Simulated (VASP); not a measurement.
# TaH4 (P4_2/mnm) in VASP: a series of runs

Runs on TaH4. Level: PBE. Tasks: single point, relaxation of cell and atoms.

All numbers are computed with VASP 6.6.1; they aren't measurements. Logs are shortened: lines on timing, memory, paths and dates and some standing lists are left out, and cuts for length are marked.

## (1) The cell of the first run

Symmetry: P4_2/mnm, No. 136, tetragonal system. Conventional cell: a = 3.655 Å, b = 3.655 Å, c = 5.025 Å, α = 90.00°, β = 90.00°, γ = 90.00°. Ta (site symmetry mmm) has 8 H at 1.88 Å within 2.5 Å. H (site symmetry m) has 6 H at 1.76 to 2.04 Å and 2 Ta at 1.88 Å within 2.3 Å.

The cell was generated, and may not be a known phase.

## (2) Single point, PBE

The input, INCAR:

```
SYSTEM = TaH4
PREC = Accurate
ENCUT = 500
EDIFF = 1E-6
ISMEAR = 0
SIGMA = 0.15
LREAL = .FALSE.
LASPH = .TRUE.
NELM = 120
ALGO = Normal
ISIF = 2
LWAVE = .FALSE.
LCHARG = .FALSE.
GGA = PE
NBANDS = 26
GGA_COMPAT = .FALSE.
```

The input, KPOINTS:

```
Automatic mesh
0
G
  3 3 2
  0 0 0
```

The input, POSCAR:

```
TaH4
1.0
    3.6545030246      0.0000000000      0.0000000000
    0.0000000000      3.6545030246      0.0000000000
    0.0000000000      0.0000000000      5.0252100225
Ta H
2 8
Direct
    0.0000000000      0.0000000000      0.0000000000
    0.5000000000      0.5000000000      0.5000000000
    0.1785167779      0.1785167779      0.3250015047
    0.8214832221      0.8214832221      0.3250015047
    0.3214832221      0.6785167779      0.8250015047
    0.6785167779      0.3214832221      0.8250015047
    0.3214832221      0.6785167779      0.1749984953
    0.6785167779      0.3214832221      0.1749984953
    0.1785167779      0.1785167779      0.6749984953
    0.8214832221      0.8214832221      0.6749984953
```

Potentials or basis: VASP PAW PBE potentials, release 64 (Ta_pv, H).

Launch:

```
$ cat potpaw_PBE.64/Ta_pv/POTCAR potpaw_PBE.64/H/POTCAR > POTCAR
$ mpirun -np 1 vasp_std > vasp.out
```

OUTCAR:

```text
SYSTEM = TaH4
   PREC = Accurate
   ENCUT = 500
   EDIFF = 1E-6
   ISMEAR = 0
   LREAL = .FALSE.
   LASPH = .TRUE.
   NELM = 120
   ISIF = 2
   GGA = PE

 ion  position               nearest neighbor table
   1  0.000  0.000  0.000-   3 1.88   4 1.88   9 1.88  10 1.88   7 1.88   8 1.88   5 1.88   6 1.88
                             2 3.60   2 3.60   2 3.60   2 3.60   2 3.60   2 3.60   2 3.60   2 3.60
   2  0.500  0.500  0.500-   5 1.88   6 1.88   7 1.88   8 1.88   3 1.88   4 1.88   9 1.88  10 1.88
                             1 3.60   1 3.60   1 3.60   1 3.60   1 3.60   1 3.60   1 3.60   1 3.60
   3  0.179  0.179  0.325-   1 1.88   2 1.88
   4  0.821  0.821  0.325-   1 1.88   2 1.88
   5  0.321  0.679  0.825-   2 1.88   1 1.88
   6  0.679  0.321  0.825-   2 1.88   1 1.88
   7  0.321  0.679  0.175-   2 1.88   1 1.88
   8  0.679  0.321  0.175-   2 1.88   1 1.88
   9  0.179  0.179  0.675-   1 1.88   2 1.88
  10  0.821  0.821  0.675-   1 1.88   2 1.88

  LATTYP: Found a simple tetragonal cell.
 ALAT       =     3.6545030246
 C/A-ratio  =     1.3750734337

  Lattice vectors:

 A1 = (   3.6545030246,   0.0000000000,   0.0000000000)
 A2 = (   0.0000000000,   3.6545030246,   0.0000000000)
 A3 = (   0.0000000000,   0.0000000000,   5.0252100225)

Analysis of symmetry for initial positions (statically):
=====================================================================
 Subroutine PRICEL returns:
 Original cell was already a primitive cell.

 Routine SETGRP: Setting up the symmetry group for a
 simple tetragonal supercell.

 Subroutine GETGRP returns: Found 16 space group operations
 (whereof  8 operations were pure point group operations)
 out of a pool of 16 trial point group operations.

The static configuration has the point symmetry D_2h.
 The point group associated with its full space group is D_4h.

Analysis of symmetry for dynamics (positions and initial velocities):
=====================================================================
 Subroutine PRICEL returns:
 Original cell was already a primitive cell.

 Routine SETGRP: Setting up the symmetry group for a
 simple tetragonal supercell.

 Subroutine GETGRP returns: Found 16 space group operations
 (whereof  8 operations were pure point group operations)
 out of a pool of 16 trial point group operations.

The dynamic configuration has the point symmetry D_2h.
 The point group associated with its full space group is D_4h.

 Subroutine INISYM returns: Found 16 space group operations
 (whereof  8 operations are pure point group operations),
 and found     1 'primitive' translations

----------------------------------------------------------------------------------------

                                     Primitive cell

  volume of cell :      67.1137

  direct lattice vectors                    reciprocal lattice vectors
     3.654503025  0.000000000  0.000000000     0.273635018  0.000000000  0.000000000
     0.000000000  3.654503025  0.000000000     0.000000000  0.273635018  0.000000000
     0.000000000  0.000000000  5.025210022     0.000000000  0.000000000  0.198996658

  length of vectors
     3.654503025  3.654503025  5.025210022     0.273635018  0.273635018  0.198996658

  position of ions in fractional coordinates (direct lattice)
     0.000000000  0.000000000  0.000000000
     0.500000000  0.500000000  0.500000000
     0.178516778  0.178516778  0.325001505
     0.821483222  0.821483222  0.325001505
     0.321483222  0.678516778  0.825001505
     0.678516778  0.321483222  0.825001505
     0.321483222  0.678516778  0.174998495
     0.678516778  0.321483222  0.174998495
     0.178516778  0.178516778  0.674998495
     0.821483222  0.821483222  0.674998495

  ion indices of the primitive-cell ions
   primitive index   ion index
                 1           1
                 2           2
                 3           3
                 4           4
                 5           5
                 6           6
                 7           7
                 8           8
                 9           9
                10          10

----------------------------------------------------------------------------------------

 KPOINTS: Automatic mesh

Automatic generation of k-mesh.
 Grid dimensions read from file:
 generate k-points for:    3    3    2

 Generating k-lattice:

  Cartesian coordinates                     Fractional coordinates (reciprocal lattice)
     0.091211673  0.000000000  0.000000000     0.333333333  0.000000000  0.000000000
     0.000000000  0.091211673  0.000000000     0.000000000  0.333333333  0.000000000
     0.000000000  0.000000000  0.099498329     0.000000000  0.000000000  0.500000000

  Length of vectors
     0.091211673  0.091211673  0.099498329

  Shift w.r.t. Gamma in fractional coordinates (k-lattice)
     0.000000000  0.000000000  0.000000000

 Subroutine IBZKPT returns following result:
 ===========================================

 Found      6 irreducible k-points:

 Following reciprocal coordinates:
            Coordinates               Weight
  0.000000  0.000000  0.000000      1.000000
  0.333333  0.000000  0.000000      4.000000
  0.333333  0.333333  0.000000      4.000000
  0.000000  0.000000  0.500000      1.000000
  0.333333  0.000000  0.500000      4.000000
  0.333333  0.333333  0.500000      4.000000
   k-points           NKPTS =      6   k-points in BZ     NKDIM =      6   number of bands    NBANDS=     26
   number of dos      NEDOS =    301   number of ions     NIONS =     10
   total plane-waves  NPLWV =  31360
   dimension x,y,z NGX =    28 NGY =   28 NGZ =   40
   dimension x,y,z NGXF=    56 NGYF=   56 NGZF=   80
   ions per type =               2   8
   NGX,Y,Z   is equivalent  to a cutoff of  12.74, 12.74, 13.23 a.u.
   NGXF,Y,Z  is equivalent  to a cutoff of  25.47, 25.47, 26.47 a.u.
 SYSTEM =  TaH4
   PREC   = accura    normal or accurate (medium, high low for compatibility)
   ISTART =      0    job   : 0-new  1-cont  2-samecut
   ICHARG =      2    charge: 1-file 2-atom 10-const
   ISPIN  =      1    spin polarized calculation?
   LNONCOLLINEAR =      F non collinear calculations
   LSORBIT =      F    spin-orbit coupling
   LASPH  =      T    aspherical Exc in radial PAW
   ENCUT  =  500.0 eV  36.75 Ry    6.06 a.u.   6.66  6.66  9.16*2*pi/ulx,y,z
   NELM   =    120;   NELMIN=  2; NELMDL= -5     # of ELM steps
   EDIFF  = 0.1E-05   stopping-criterion for ELM
   LREAL  =      F    real-space projection
   EDIFFG = 0.1E-04   stopping-criterion for IOM
   NSW    =      0    number of steps for IOM
   IBRION =     -1    ionic relax: 0-MD 1-quasi-New 2-CG
   NFREE  =      0    steps in history (QN), initial steepest desc. (CG)
   ISIF   =      2    stress and relaxation
   ISYM   =      2    0-nonsym 1-usesym 2-fastsym
   POTIM  = 0.5000    time-step for ionic-motion
   TEBEG  =    0.0;   TEEND  =   0.0 temperature during run
   PSTRESS=    0.0 pullay stress
   NELECT =      30.0000    total number of electrons
   NUPDOWN=      -1.0000    fix difference up-down
   EMIN   =  10.00;   EMAX   =-10.00  energy-range for DOS
   EFERMI =   0.00;   METHOD = LEGACY
   ISMEAR =     0;   SIGMA  =   0.15  broadening in eV -4-tet -1-fermi 0-gaus
   EFERMI_NEDOS =   21; number of points for ismear=-14 and -15
   IALGO  =     38    algorithm
   IMIX   =      4    mixing-type and parameters
     AMIX     =   0.40;   BMIX     =  1.00
     AMIX_MAG =   1.60;   BMIX_MAG =  1.00
  volume/ion in A,a.u.               =       6.71        45.29
  Fermi-wavevector in a.u.,A,eV,Ry     =   1.251733  2.365432 21.318084  1.566835
  Thomas-Fermi vector in A             =   2.385666
   LORBIT       =      0    0 simple, 1 ext, 2 COOP (PROOUT), +10 PAW based schemes
   GGA     = PE    functional components
   LHFCALC =     F    Hartree Fock is set to
   AEXX    =    0.0000 exact exchange contribution
   IVDW    =     0    specifies the selected vdW correction
   LEPSILON=     F    determine dielectric tensor
   LRPA    =     F    only Hartree local field effects (RPA)
 non-spin polarized calculation
 Gauss-broadening in eV      SIGMA  =   0.15
  energy-cutoff  :      500.00
  volume of cell :       67.11
 maximum number of plane-waves:      1714
 NGX is ok and might be reduce to    28

 number of electron      30.0000001 magnetization

 Free energy of the ion-electron system (eV)
  ---------------------------------------------------
  ext. energy  EPLUGINS =         0.00000000
  ---------------------------------------------------
  free energy    TOTEN  =       -47.15243122 eV

  energy without entropy =      -47.10151658  energy(sigma->0) =      -47.12697390

 E-fermi :   3.8490     XC(G=0): -11.1649

 val. band max:        3.7767239145   @ k =   0.3333   0.3333   0.0000
 cond. band min:       3.8828870140   @ k =   0.3333   0.0000   0.5000
 fundamental gap:      0.1061630994
 Fermi energy:         3.8490340053

 k-point     1 :       0.0000    0.0000    0.0000
  band No.  band energies     occupation
      1     -31.4373      2.00000
      2     -31.4373      2.00000
      3     -31.4244      2.00000
      4     -31.3409      2.00000
      5     -31.3409      2.00000
      6     -31.2273      2.00000
[... 18 lines left out ...]
     25      12.7684      0.00000
     26      12.7684      0.00000

 k-point     2 :       0.3333    0.0000    0.0000
  band No.  band energies     occupation
      1     -31.4650      2.00000
      2     -31.4336      2.00000
      3     -31.3907      2.00000
      4     -31.3703      2.00000
      5     -31.3587      2.00000
      6     -31.2717      2.00000
[... 18 lines left out ...]
     25      11.8851      0.00000
[... 86 lines left out ...]
     25      13.0692      0.00000
     26      13.0692      0.00000

 k-point     6 :       0.3333    0.3333    0.5000
  band No.  band energies     occupation
      1     -31.4673      2.00000
      2     -31.4530      2.00000
      3     -31.4419      2.00000
      4     -31.4133      2.00000
      5     -31.3036      2.00000
      6     -31.2894      2.00000
[... 18 lines left out ...]
     25      12.1164      0.00000
     26      12.6428      0.00000

------------------------ aborting loop because EDIFF is reached ----------------------------------------

  FORCE on cell =-STRESS in cart. coord.  units (eV):
  Direction    XX          YY          ZZ          XY          YZ          ZX
  --------------------------------------------------------------------------------------
  -------------------------------------------------------------------------------------
  Total       -0.0909752     -0.0909752     -0.0126085      0.0000000      0.0000000      0.0000000
  in kB       -2.1718155     -2.1718155     -0.3009986      0.0000000      0.0000000      0.0000000
  external PRESSURE =      -1.5482098 kB  Pullay stress =       0.0000000 kB

 VOLUME and BASIS-vectors are now :
 -----------------------------------------------------------------------------
  energy-cutoff  :      500.00
  volume of cell :       67.11
      direct lattice vectors                 reciprocal lattice vectors
     3.654503025  0.000000000  0.000000000     0.273635018  0.000000000  0.000000000
     0.000000000  3.654503025  0.000000000     0.000000000  0.273635018  0.000000000
     0.000000000  0.000000000  5.025210022     0.000000000  0.000000000  0.198996658

 POSITION                                       TOTAL-FORCE (eV/Angst)
 -----------------------------------------------------------------------------------
      0.00000      0.00000      0.00000         0.000000      0.000000      0.000000
      1.82725      1.82725      2.51261         0.000000      0.000000      0.000000
      0.65239      0.65239      1.63320        -0.009235     -0.009235     -0.011006
      3.00211      3.00211      1.63320         0.009235      0.009235     -0.011006
      1.17486      2.47964      4.14581         0.009235     -0.009235     -0.011006
      2.47964      1.17486      4.14581        -0.009235      0.009235     -0.011006
      1.17486      2.47964      0.87940         0.009235     -0.009235      0.011006
      2.47964      1.17486      0.87940        -0.009235      0.009235      0.011006
      0.65239      0.65239      3.39201        -0.009235     -0.009235      0.011006
      3.00211      3.00211      3.39201         0.009235      0.009235      0.011006
 -----------------------------------------------------------------------------------
    total drift:                               -0.000000      0.000000      0.000000

  FREE ENERGIE OF THE ION-ELECTRON SYSTEM (eV)
  ---------------------------------------------------
  free  energy   TOTEN  =       -47.1524312196 eV

  energy  without entropy=      -47.1015165773  energy(sigma->0) =      -47.12697390
```

It took 12 s on 1 thread of Intel Xeon (Emerald Rapids), shared host; peak memory 0.17 GiB.

Results:

* Free energy: -47.1524 eV
* Pressure: -0.2 GPa
* Largest force: 0.017 eV/Å
* Band gap on the k mesh: zero (bands 15 and 16 overlap by 2.63 eV)

Forces in eV/Å, atoms in the order of the input:
```
Ta   0.000  0.000  0.000
Ta   0.000  0.000  0.000
H   -0.009 -0.009 -0.011
H    0.009  0.009 -0.011
H    0.009 -0.009 -0.011
H   -0.009  0.009 -0.011
H    0.009 -0.009  0.011
H   -0.009  0.009  0.011
H   -0.009 -0.009  0.011
H    0.009  0.009  0.011
```

Levels at points of the mesh, in eV from the Fermi level:
```
           k point  band 12  band 13  band 14  band 15  band 16  band 17  band 18  band 19
(0.00, 0.00, 0.00)    -2.66    -2.31    -2.31    -0.43    -0.26     0.45     1.47     1.65
(0.00, 0.00, 0.50)    -3.96    -2.90    -2.90    -1.68    -1.68     0.39     0.39     4.51
```

Caveat: the k points lie up to 0.63 Å⁻¹ apart, too coarse for converged energies and pressures of a metal; spin-orbit coupling is left out, which moves the levels of the heavy elements.

## (3) Relaxation of cell and atoms, PBE

This run uses another cell than the first one, of 10.72 Å³/atom.

The input, INCAR:

```
SYSTEM = TaH4
PREC = Accurate
ENCUT = 500
EDIFF = 1E-7
ISMEAR = 0
SIGMA = 0.15
LREAL = .False.
LASPH = .True.
NELM = 120
ALGO = Normal
ISIF = 3
LWAVE = .False.
LCHARG = .False.
GGA = PE
IBRION = 2
NSW = 36
EDIFFG = -0.08
GGA_COMPAT = .False.
NELMIN = 4
```

The input, KPOINTS:

```
Automatic mesh
0
Gamma
  3 3 2
  0 0 0
```

The input, POSCAR:

```
TaH4
1.0
    4.3069186600      0.0000000000      0.0000000000
    0.0000000000      4.3069186600      0.0000000000
    0.0000000000      0.0000000000      5.7795200400
Ta H
2 8
Direct
    0.0000000000      0.0000000000      0.0000000000
    0.5000000000      0.5000000000      0.5000000000
    0.1081086100      0.1081086100      0.3429376300
    0.8918913900      0.8918913900      0.3429376300
    0.3918913900      0.6081086100      0.8429376300
    0.6081086100      0.3918913900      0.8429376300
    0.3918913900      0.6081086100      0.1570623700
    0.6081086100      0.3918913900      0.1570623700
    0.1081086100      0.1081086100      0.6570623700
    0.8918913900      0.8918913900      0.6570623700
```

Potentials or basis: VASP PAW PBE potentials, release 64 (Ta_pv, H).

Launch:

```
$ cat potpaw_PBE.64/Ta_pv/POTCAR potpaw_PBE.64/H/POTCAR > POTCAR
$ mpirun -np 1 vasp_std > vasp.out
```

It used 230 s of CPU time on 1 thread of Intel Xeon 8481C (shared host).

Results (log left out):

| Item | Value |
| --- | --- |
| Free energy | -47.1727 eV |
| Relaxed volume | 6.69 Å³/atom |
| Relaxed cell | a = 3.659 Å, b = 3.659 Å, c = 4.999 Å, α = 90.00°, β = 90.00°, γ = 90.00° |
| Space group after relaxing (to 0.1 Å) | P4_2/mnm (No. 136) |
| Energy gained by relaxing | 638.8 meV/atom |
| Ionic steps | 14 |
| Pressure after relaxing | -0.3 GPa |
| Largest force after relaxing | 0.049 eV/Å |
| Band gap on the k mesh | zero (bands 15 and 16 overlap by 2.65 eV) |

Forces on the atoms (eV/Å):
```
Ta   0.000  0.000  0.000
Ta   0.000  0.000  0.000
H    0.035  0.035 -0.006
H   -0.035 -0.035 -0.006
H   -0.035  0.035 -0.006
H    0.035 -0.035 -0.006
H   -0.035  0.035  0.006
H    0.035 -0.035  0.006
H    0.035  0.035  0.006
H   -0.035 -0.035  0.006
```

Stress tensor (GPa, compression positive):
```
-0.99  0.00  0.00
 0.00 -0.99  0.00
 0.00  0.00  1.05
```

Step by step:
| step | energy change (eV) | largest force (eV/Å) | pressure (GPa) | volume (Å³) |
| --- | --- | --- | --- | --- |
| 1 | 0.0000 | 0.6323 | -24.67 | 107.21 |
| 2 | -3.2464 | 0.8297 | -14.58 | 83.52 |
| 3 | -3.5107 | 1.3774 | -7.07 | 77.48 |
| 4 | -5.1785 | 1.1474 | -2.79 | 66.55 |
| 5 | -5.6666 | 0.8076 | 8.20 | 59.25 |
| 6 | -5.9401 | 0.4910 | -1.09 | 62.12 |
| 7 | -5.9474 | 0.4844 | -2.50 | 62.68 |
| 8 | -6.1159 | 0.3215 | -0.80 | 62.86 |
| 9 | -6.2561 | 0.2307 | 2.07 | 63.08 |
| 10 | -6.2010 | 0.3710 | 9.56 | 63.44 |
| 11 | -6.2996 | 0.1812 | 4.87 | 63.24 |
| 12 | -6.3715 | 0.1465 | -0.91 | 66.73 |
| 13 | -6.3721 | 0.1445 | -1.41 | 67.09 |
| 14 | -6.3878 | 0.0493 | -0.31 | 66.92 |

Final structure:
```cif
data_structure
_symmetry_space_group_name_H-M 'P 1'
_symmetry_Int_Tables_number 1
_cell_length_a 3.6588
_cell_length_b 3.6588
_cell_length_c 4.9989
_cell_angle_alpha 90.000
_cell_angle_beta 90.000
_cell_angle_gamma 90.000
_cell_volume 66.92
loop_
_atom_site_label
_atom_site_type_symbol
_atom_site_fract_x
_atom_site_fract_y
_atom_site_fract_z
_atom_site_occupancy
Ta1 Ta 0.00000 0.00000 0.00000 1
Ta2 Ta 0.50000 0.50000 0.50000 1
H1 H 0.17461 0.17461 0.32828 1
H2 H 0.82539 0.82539 0.32828 1
H3 H 0.32539 0.67461 0.82828 1
H4 H 0.67461 0.32539 0.82828 1
H5 H 0.32539 0.67461 0.17172 1
H6 H 0.67461 0.32539 0.17172 1
H7 H 0.17461 0.17461 0.67172 1
H8 H 0.82539 0.82539 0.67172 1
```

Levels at points of the mesh, in eV from the Fermi level:
| k point | band 11 | band 12 | band 13 | band 14 | band 15 | band 16 | band 17 | band 18 | band 19 | band 20 |
| --- | --- | --- | --- | --- | --- | --- | --- | --- | --- | --- |
| (0.00, 0.00, 0.00) | -4.10 | -2.71 | -2.40 | -2.40 | -0.43 | -0.27 | 0.41 | 1.44 | 1.49 | 1.99 |
| (0.00, 0.00, 0.50) | -4.12 | -4.12 | -2.80 | -2.80 | -1.71 | -1.71 | 0.39 | 0.39 | 4.44 | 5.61 |

Caveat: the k points lie up to 0.63 Å⁻¹ apart in the final cell, too coarse for converged energies and pressures of a metal; the volume moved by over 15 % at a fixed basis, so the end points are rough; spin-orbit coupling is left out, which moves the levels of the heavy elements; the relaxation stopped at a loose force limit of 0.08 eV/Å, so its end isn't a converged minimum.

The gap in the log of VASP goes by the Fermi energy; the results here count the filled bands.